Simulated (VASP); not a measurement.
# MnO2 (R-3m) in VASP: a series of runs

Runs on MnO2. Level: PBE+U. Tasks: single point.

Everything below comes from runs of VASP 6.6.1. Logs are shortened: lines on timing, memory, paths and dates and some standing lists are left out, and cuts for length are marked.

### Step 1. The cell of the first run

The structure is trigonal, space group R-3m (No. 166). The conventional cell has a = 3.019 Å, b = 3.019 Å, c = 14.532 Å, α = 90.00°, β = 90.00°, γ = 120.00°. Within 2.7 Å of Mn (site symmetry -3m) lie 6 O at 2.01 Å. O (site symmetry 3m) has 3 Mn at 2.01 Å and 3 O at 2.66 Å within 2.7 Å.

### Step 2. Single point, PBE+U

INCAR reads:

```
  PREC = Accurate
  ENCUT = 700
  EDIFF = 1E-6
  ISMEAR = 0
  SIGMA = 0.02
  LREAL = F
  LASPH = T
  NELM = 200
  ALGO = Normal
  ISIF = 2
  LWAVE = F
  LCHARG = F
  LMAXMIX = 4
  LDAU = T
  LDAUTYPE = 2
  LDAUL = 2 -1
  LDAUU = 3.9 0
  LDAUJ = 0 0
  LDAUPRINT = 1
  GGA = PE
  NBANDS = 20
  GGA_COMPAT = F
```

KPOINTS reads:

```
Automatic mesh
0
Gamma
  12 12 12
```

POSCAR reads:

```
MnO2
1.0
    1.5094582422      0.8714861224      4.8439403982
   -1.5094582422      0.8714861224      4.8439403982
    0.0000000000     -1.7429722449      4.8439403982
Mn O
1 2
Direct
    0.0000000000      0.0000000000      0.0000000000
    0.2643644900      0.2643644900      0.2643644900
    0.7356355100      0.7356355100      0.7356355100
```

Potentials or basis: VASP PAW PBE potentials, release 64 (Mn_sv, O).

Command:

```console
cat potpaw_PBE.64/Mn_sv/POTCAR potpaw_PBE.64/O/POTCAR > POTCAR
mpirun -np 1 vasp_std > vasp.out
```

OUTCAR:

```text
PREC = Accurate
   ENCUT = 700
   EDIFF = 1E-6
   ISMEAR = 0
   LREAL = F
   LASPH = T
   NELM = 200
   ISIF = 2
   GGA = PE

 ion  position               nearest neighbor table
   1  0.000  0.000  0.000-   3 2.01   2 2.01   3 2.01   3 2.01   2 2.01   2 2.01
   2  0.264  0.264  0.264-   1 2.01   1 2.01   1 2.01
   3  0.736  0.736  0.736-   1 2.01   1 2.01   1 2.01

  LATTYP: Found a trigonal (rhomboedric) cell.
 ALAT       =     5.1479812381
 COS(alpha) =     0.8280515398

  Lattice vectors:

 A1 = (   1.5094582422,   0.8714861224,   4.8439403982)
 A2 = (  -1.5094582422,   0.8714861224,   4.8439403982)
 A3 = (   0.0000000000,  -1.7429722449,   4.8439403982)

Analysis of symmetry for initial positions (statically):
=====================================================================
 Subroutine PRICEL returns:
 Original cell was already a primitive cell.

 Routine SETGRP: Setting up the symmetry group for a
 trigonal (rhombohedral) supercell.

 Subroutine GETGRP returns: Found 12 space group operations
 (whereof 12 operations were pure point group operations)
 out of a pool of 12 trial point group operations.

The static configuration has the point symmetry D_3d.

Analysis of symmetry for dynamics (positions and initial velocities):
=====================================================================
 Subroutine PRICEL returns:
 Original cell was already a primitive cell.

 Routine SETGRP: Setting up the symmetry group for a
 trigonal (rhombohedral) supercell.

 Subroutine GETGRP returns: Found 12 space group operations
 (whereof 12 operations were pure point group operations)
 out of a pool of 12 trial point group operations.

The dynamic configuration has the point symmetry D_3d.

 Subroutine INISYM returns: Found 12 space group operations
 (whereof 12 operations are pure point group operations),
 and found     1 'primitive' translations

----------------------------------------------------------------------------------------

                                     Primitive cell

  volume of cell :      38.2324

  direct lattice vectors                    reciprocal lattice vectors
     1.509458242  0.871486122  4.843940398     0.331244672  0.191244200  0.068814499
    -1.509458242  0.871486122  4.843940398    -0.331244672  0.191244200  0.068814499
     0.000000000 -1.742972245  4.843940398     0.000000000 -0.382488401  0.068814499

  length of vectors
     5.147981238  5.147981238  5.147981238     0.388629402  0.388629402  0.388629402

  position of ions in fractional coordinates (direct lattice)
     0.000000000  0.000000000  0.000000000
     0.264364490  0.264364490  0.264364490
     0.735635510  0.735635510  0.735635510

  ion indices of the primitive-cell ions
   primitive index   ion index
                 1           1
                 2           2
                 3           3

----------------------------------------------------------------------------------------

 KPOINTS: Automatic mesh

Automatic generation of k-mesh.
 Grid dimensions read from file:
 generate k-points for:   12   12   12

 Generating k-lattice:

  Cartesian coordinates                     Fractional coordinates (reciprocal lattice)
     0.027603723  0.015937017  0.005734542     0.083333333 -0.000000000 -0.000000000
    -0.027603723  0.015937017  0.005734542    -0.000000000  0.083333333 -0.000000000
     0.000000000 -0.031874033  0.005734542    -0.000000000 -0.000000000  0.083333333

  Length of vectors
     0.032385783  0.032385783  0.032385784

  Shift w.r.t. Gamma in fractional coordinates (k-lattice)
[... 38 lines left out ...]
   dimension x,y,z NGXF=    96 NGYF=   96 NGZF=   96
   ions per type =               1   2
   NGX,Y,Z   is equivalent  to a cutoff of  15.50, 15.50, 15.50 a.u.
   NGXF,Y,Z  is equivalent  to a cutoff of  31.00, 31.00, 31.00 a.u.
 SYSTEM =  unknown system
   PREC   = accura    normal or accurate (medium, high low for compatibility)
   ISTART =      0    job   : 0-new  1-cont  2-samecut
   ICHARG =      2    charge: 1-file 2-atom 10-const
   ISPIN  =      1    spin polarized calculation?
   LNONCOLLINEAR =      F non collinear calculations
   LSORBIT =      F    spin-orbit coupling
   LASPH  =      T    aspherical Exc in radial PAW
   ENCUT  =  700.0 eV  51.45 Ry    7.17 a.u.  11.11 11.11 11.11*2*pi/ulx,y,z
   NELM   =    200;   NELMIN=  2; NELMDL= -5     # of ELM steps
   EDIFF  = 0.1E-05   stopping-criterion for ELM
   LREAL  =      F    real-space projection
   EDIFFG = 0.1E-04   stopping-criterion for IOM
   NSW    =      0    number of steps for IOM
   IBRION =     -1    ionic relax: 0-MD 1-quasi-New 2-CG
   NFREE  =      0    steps in history (QN), initial steepest desc. (CG)
   ISIF   =      2    stress and relaxation
   ISYM   =      2    0-nonsym 1-usesym 2-fastsym
   POTIM  = 0.5000    time-step for ionic-motion
   TEBEG  =    0.0;   TEEND  =   0.0 temperature during run
   PSTRESS=    0.0 pullay stress
   NELECT =      27.0000    total number of electrons
   NUPDOWN=      -1.0000    fix difference up-down
   EMIN   =  10.00;   EMAX   =-10.00  energy-range for DOS
   EFERMI =   0.00;   METHOD = LEGACY
   ISMEAR =     0;   SIGMA  =   0.02  broadening in eV -4-tet -1-fermi 0-gaus
   EFERMI_NEDOS =   21; number of points for ismear=-14 and -15
   IALGO  =     38    algorithm
   IMIX   =      4    mixing-type and parameters
     AMIX     =   0.40;   BMIX     =  1.00
     AMIX_MAG =   1.60;   BMIX_MAG =  1.00
  volume/ion in A,a.u.               =      12.74        86.00
  Fermi-wavevector in a.u.,A,eV,Ry     =   1.457870  2.754975 28.917628  2.125386
  Thomas-Fermi vector in A             =   2.574621
   LORBIT       =      0    0 simple, 1 ext, 2 COOP (PROOUT), +10 PAW based schemes
 LDA+U is selected, type is set to LDAUTYPE =  2
   angular momentum for each species LDAUL =     2   -1
   U (eV)           for each species LDAUU =   3.9  0.0
   J (eV)           for each species LDAUJ =   0.0  0.0
   GGA     = PE    functional components
   LHFCALC =     F    Hartree Fock is set to
   AEXX    =    0.0000 exact exchange contribution
   IVDW    =     0    specifies the selected vdW correction
   LEPSILON=     F    determine dielectric tensor
   LRPA    =     F    only Hartree local field effects (RPA)
 non-spin polarized calculation
 Gauss-broadening in eV      SIGMA  =   0.02
  energy-cutoff  :      700.00
  volume of cell :       38.23
 maximum number of plane-waves:      1641
 NGX is ok and might be reduce to    48

atom =   1  type =  1  l = 2

 onsite density matrix

spin component  1

  0.4408  0.0000 -0.0000 -0.1106  0.0000
  0.0000  0.3739 -0.0000 -0.0000 -0.1106
 -0.0000 -0.0000  0.5998  0.0000 -0.0000
 -0.1106 -0.0000  0.0000  0.3739  0.0000
  0.0000 -0.1106 -0.0000  0.0000  0.4408

spin component  2

  0.4408  0.0000 -0.0000 -0.1106  0.0000
  0.0000  0.3739 -0.0000 -0.0000 -0.1106
 -0.0000 -0.0000  0.5998  0.0000 -0.0000
 -0.1106 -0.0000  0.0000  0.3739  0.0000
  0.0000 -0.1106 -0.0000  0.0000  0.4408

 occupancies and eigenvectors

  o =  0.2918  v =  0.0000  0.8029  0.0000  0.0000  0.5960  0.0000  0.0000  0.0000  0.0000  0.0000      0.0000  0.0000  0.0000  0.0000  0.0000  0.0000  0.0000  0.0000  0.0000  0.0000
  o =  0.2918  v =  0.0000  0.0000  0.0000  0.0000  0.0000  0.0000  0.8029  0.0000  0.0000  0.5960      0.0000  0.0000  0.0000  0.0000  0.0000  0.0000  0.0000  0.0000  0.0000  0.0000
  o =  0.2918  v =  0.0000  0.0000  0.0000  0.0000  0.0000 -0.5960  0.0000 -0.0000 -0.8029  0.0000      0.0000  0.0000  0.0000  0.0000  0.0000  0.0000  0.0000  0.0000  0.0000  0.0000
  o =  0.2918  v = -0.5960  0.0000 -0.0000 -0.8029  0.0000  0.0000  0.0000  0.0000  0.0000  0.0000      0.0000  0.0000  0.0000  0.0000  0.0000  0.0000  0.0000  0.0000  0.0000  0.0000
  o =  0.5229  v =  0.0000 -0.5960  0.0000  0.0000  0.8029  0.0000  0.0000  0.0000  0.0000  0.0000      0.0000  0.0000  0.0000  0.0000  0.0000  0.0000  0.0000  0.0000  0.0000  0.0000
  o =  0.5229  v =  0.0000  0.0000  0.0000  0.0000  0.0000  0.0000 -0.5960  0.0000  0.0000  0.8029      0.0000  0.0000  0.0000  0.0000  0.0000  0.0000  0.0000  0.0000  0.0000  0.0000
  o =  0.5229  v = -0.8029  0.0000  0.0000  0.5960 -0.0000  0.0000  0.0000  0.0000  0.0000  0.0000      0.0000  0.0000  0.0000  0.0000  0.0000  0.0000  0.0000  0.0000  0.0000  0.0000
  o =  0.5229  v =  0.0000  0.0000  0.0000  0.0000  0.0000 -0.8029  0.0000  0.0000  0.5960 -0.0000      0.0000  0.0000  0.0000  0.0000  0.0000  0.0000  0.0000  0.0000  0.0000  0.0000
  o =  0.5998  v =  0.0000  0.0000  1.0000  0.0000 -0.0000  0.0000  0.0000  0.0000  0.0000  0.0000      0.0000  0.0000  0.0000  0.0000  0.0000  0.0000  0.0000  0.0000  0.0000  0.0000
  o =  0.5998  v =  0.0000  0.0000  0.0000  0.0000  0.0000  0.0000  0.0000  1.0000  0.0000 -0.0000      0.0000  0.0000  0.0000  0.0000  0.0000  0.0000  0.0000  0.0000  0.0000  0.0000

 number of electron      26.9999997 magnetization

 Free energy of the ion-electron system (eV)
  ---------------------------------------------------
  ext. energy  EPLUGINS =         0.00000000
  ---------------------------------------------------
  free energy    TOTEN  =       -17.57685829 eV

  energy without entropy =      -17.57487416  energy(sigma->0) =      -17.57586623

 E-fermi :   2.5384     XC(G=0): -10.0472

 val. band max:        2.5370139394   @ k =  -0.1667   0.0833   0.0833
 cond. band min:       2.5384851041   @ k =   0.5000   0.2500   0.0000
 fundamental gap:      0.0014711647
 Fermi energy:         2.5383735404

 k-point     1 :       0.0000    0.0000    0.0000
  band No.  band energies     occupation
      1     -77.3041      2.00000
      2     -46.0539      2.00000
      3     -46.0539      2.00000
      4     -45.7894      2.00000
      5     -15.9075      2.00000
      6     -14.2677      2.00000
[... 541 lines left out ...]
     19      15.0191      0.00000
     20      15.8565      0.00000

 [... further k-points ...]

------------------------ aborting loop because EDIFF is reached ----------------------------------------

  FORCE on cell =-STRESS in cart. coord.  units (eV):
  Direction    XX          YY          ZZ          XY          YZ          ZX
  --------------------------------------------------------------------------------------
  -------------------------------------------------------------------------------------
  Total       -7.2425034     -7.2425034     -4.1113382      0.0000000      0.0000000      0.0000000
  in kB     -303.5062734   -303.5062734   -172.2908323      0.0000000      0.0000000      0.0000000
  external PRESSURE =    -259.7677930 kB  Pullay stress =       0.0000000 kB

 VOLUME and BASIS-vectors are now :
 -----------------------------------------------------------------------------
  energy-cutoff  :      700.00
  volume of cell :       38.23
      direct lattice vectors                 reciprocal lattice vectors
     1.509458242  0.871486122  4.843940398     0.331244672  0.191244200  0.068814499
    -1.509458242  0.871486122  4.843940398    -0.331244672  0.191244200  0.068814499
     0.000000000 -1.742972245  4.843940398     0.000000000 -0.382488401  0.068814499

 POSITION                                       TOTAL-FORCE (eV/Angst)
 -----------------------------------------------------------------------------------
      0.00000      0.00000      0.00000         0.000000      0.000000      0.000000
      0.00000     -0.00000      3.84170         0.000000     -0.000000      2.071575
      0.00000     -0.00000     10.69012         0.000000      0.000000     -2.071575
 -----------------------------------------------------------------------------------
    total drift:                                0.000000      0.000000      0.000000

  FREE ENERGIE OF THE ION-ELECTRON SYSTEM (eV)
  ---------------------------------------------------
  free  energy   TOTEN  =       -17.5768582942 eV

  energy  without entropy=      -17.5748741571  energy(sigma->0) =      -17.57586623
```

It took 16 min on 1 thread of Intel Xeon Platinum 8259CL at 2.50GHz (Skylake/Cascade Lake), shared host; peak memory 0.46 GiB.

Results:

```yaml
Free_energy: -17.5769 eV
Pressure: -26.0 GPa
Largest_force: 2.072 eV/Å
Band_gap_on_the_k_mesh: zero (an odd number of electrons rules out a gap without spin polarisation)
```

Forces in eV/Å, atoms in the order of the input:
```
Mn   0.000  0.000  0.000
O    0.000  0.000  2.072
O    0.000  0.000 -2.072
```

Eigenvalues of the final occupation matrices:
| site | spin | trace | eigenvalues |
| --- | --- | --- | --- |
| site 1 d | 1 | 2.23 | 0.29 0.29 0.52 0.52 0.60 |
| site 1 d | 2 | 2.23 | 0.29 0.29 0.52 0.52 0.60 |

Caveat: the stress differs along the axes, from -30 to -17 GPa; an odd number of electrons without spin polarisation forces a metal; a magnetic or distorted state may lie lower; the run has no spin polarisation; U without spin polarisation on a metal has little footing. Spin polarisation is off, so any magnetic state and its effect on volume and gap are missing.

(Continued in part 2 of 2.)
